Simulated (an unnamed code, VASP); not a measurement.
**One calculation of GaP, two programs**

The input INCAR:

```
ALGO = Normal
EDIFF = 1E-6
ENCUT = 520
GGA = PE
ISIF = 2
ISMEAR = -1
LASPH = True
LCHARG = False
LREAL = False
LWAVE = False
NBANDS = 36
NELM = 60
PREC = Accurate
SIGMA = 0.02
```

The input KPOINTS:

```
k-points
0
Gamma
  8 6 1
```

POSCAR

```
GaP
1.0
    3.8933171696      0.0000000000      0.0000000000
    0.0000000000      5.5059819439      0.0000000000
    0.0000000000      0.0000000000     19.8933000000
Ga P
3 3
Direct
    0.2500000000      0.0887935768      0.4193597606
    0.7500000000      0.6666220410      0.5000063416
    0.2500000000      0.0887978301      0.5806352989
    0.7500000000      0.8733187776      0.3916346827
    0.2500000000      0.4091476525      0.4999952967
    0.7500000000      0.8733201220      0.6083686195
```

Input for the unnamed code:

```yaml
crystal:
  lattice:
    - [3.8933171696, 0.0, 0.0]
    - [0.0, 5.5059819439, 0.0]
    - [0.0, 0.0, 19.8933]
  atoms:
    - { symbol: Ga, position: [0.25, 0.0887935768, 0.4193597606] }
    - { symbol: P, position: [0.75, 0.8733187776, 0.3916346827] }
    - { symbol: Ga, position: [0.75, 0.666622041, 0.5000063416] }
    - { symbol: P, position: [0.25, 0.4091476525, 0.4999952967] }
    - { symbol: Ga, position: [0.25, 0.0887978301, 0.5806352989] }
    - { symbol: P, position: [0.75, 0.873320122, 0.6083686195] }
kpoints:
  mp_grid: { grid: [8, 6, 1] }
scf:
  occupations: { method: fermi_dirac, width: 0.02 }
hamiltonian:
  xc: pbe
  pseudopotentials: { kind: paw }
output:
  forces: true
  stress: true
  eigenvalues: true
  core_levels:
    shells: { Ga: ["2p"] }
    counted_from: conduction_bottom
    add_spin: false
```

Alike in both runs: task single point; functional PBE; k mesh 8 × 6 × 1; occupations fermi-dirac, width 0.02 eV; no spin polarisation.

```csv
,VASP,unnamed code
version,VASP 6.6.1,unnamed code
potentials or method,"VASP PAW PBE potentials, release 64 (Ga_d, P)","PAW with the unnamed code's default frozen-core files, scalar-relativistic"
plane-wave cutoff (eV),520,420
valence electrons in the cell,54,54
```

VASP gave:

* rms of the force components (eV/Å): 0.006

Q: Estimate the unnamed code's values.

A: rms of the force components (eV/Å): 0.003.

The unnamed code's warnings: structure snapped to symmetry.

Cost of the runs:

- unnamed code: 41 s of wall time on 2 threads of an Intel Xeon Platinum 8488C (Sapphire Rapids), started by `dft run input.yaml --threads 2 --pin off --max-ram 4096MiB --backend cpu --events-out ev --progress --plain --runs-dir out`.

Each run was timed once on a shared host, so it is rough. A run may also have computed things that aren't shown. The unnamed code was a development build. These times show the scale of the cost.
